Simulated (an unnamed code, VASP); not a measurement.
## BaY: VASP beside the unnamed code

Contents of INCAR:

```
SYSTEM = BaY
ALGO     = Normal         ! electronic algorithm
EDIFF    = 1E-7           ! SCF threshold, eV
ENCUT    = 520            ! plane-wave cutoff, eV
GGA      = PE             ! functional
ISIF     = 2              ! what is computed and relaxed
ISMEAR   = 0              ! smearing method
LASPH    = .True.         ! aspherical terms in the spheres
LCHARG   = .False.        ! write CHGCAR
LREAL    = .False.        ! projectors in reciprocal space
LWAVE    = .False.        ! write WAVECAR
NBANDS   = 29             ! bands
NELM     = 60             ! most SCF steps
PREC     = Accurate       ! precision mode
SIGMA    = 0.1            ! smearing width, eV
```

Contents of KPOINTS:

```
k-points
0
Gamma
  4 4 4
  0 0 0
```

The input POSCAR:

```
BaY
1.0
    0.0000000000      4.1055190176      4.1055190176
    4.1055190176      0.0000000000      4.1055190176
    4.1055190176      4.1055190176      0.0000000000
Ba Y
2 2
Direct
    0.5000000000      0.5000000000      0.5000000000
    0.7500000000      0.7500000000      0.7500000000
    0.0000000000      0.0000000000      0.0000000000
    0.2500000000      0.2500000000      0.2500000000
```

Input for the unnamed code:

```yaml
crystal:
  lattice:
    - [0.0, 4.1055190176, 4.1055190176]
    - [4.1055190176, 0.0, 4.1055190176]
    - [4.1055190176, 4.1055190176, 0.0]
  atoms:
    - { symbol: Ba, position: [0.5, 0.5, 0.5] }
    - { symbol: Ba, position: [0.75, 0.75, 0.75] }
    - { symbol: "Y", position: [0.0, 0.0, 0.0] }
    - { symbol: "Y", position: [0.25, 0.25, 0.25] }
basis:
  ecutwfc: 420
kpoints:
  mp_grid: { grid: [4, 4, 4] }
hamiltonian:
  xc: pbe
scf:
  occupations: { method: gaussian, width: 0.1 }
  lower_state_search: "off"
output:
  forces: true
  stress: true
  eigenvalues: true
```

Alike in both runs: task single point; functional PBE; k mesh 4 × 4 × 4; occupations gaussian, width 0.1 eV; no spin polarisation.

|  | VASP | unnamed code |
| --- | --- | --- |
| version | VASP 6.6.1 | unnamed code |
| potentials or method | VASP PAW PBE potentials, release 64 (Ba_sv, Y_sv) | scalar-relativistic, plane waves, PAW |
| plane-wave cutoff (eV) | 520 | 420 |
| valence electrons in the cell | 42 | 42 |

The unnamed code gave:

| Quantity | Value |
| --- | --- |
| gap on the k mesh at the Fermi level (eV) | none |
| pressure (GPa) | 6.5 |

Q: Estimate VASP's values.

A: gap on the k mesh at the Fermi level (eV): none; pressure (GPa): 6.9.

A gap of «none» marks a metal or a gap that the smearing closes.

Spin-orbit coupling is off throughout.

Cost of the runs:

|  | VASP | unnamed code |
| --- | --- | --- |
| wall time | not given | 2.4 s |
| run on | 1 core | 1 thread |
| processor | Intel Xeon 6975P-C (Granite Rapids) | Arm Neoverse V1 |
| launch command | `mpirun -np 1 vasp_std > vasp.out` | `dft run input.yaml --threads 1 --pin off --max-ram 2560MiB --backend cpu --events-out ev --progress --plain --runs-dir out` |

Each time is that of a single run on a shared host, so it is rough. A time includes anything else that the run computed. The unnamed code was a development build.
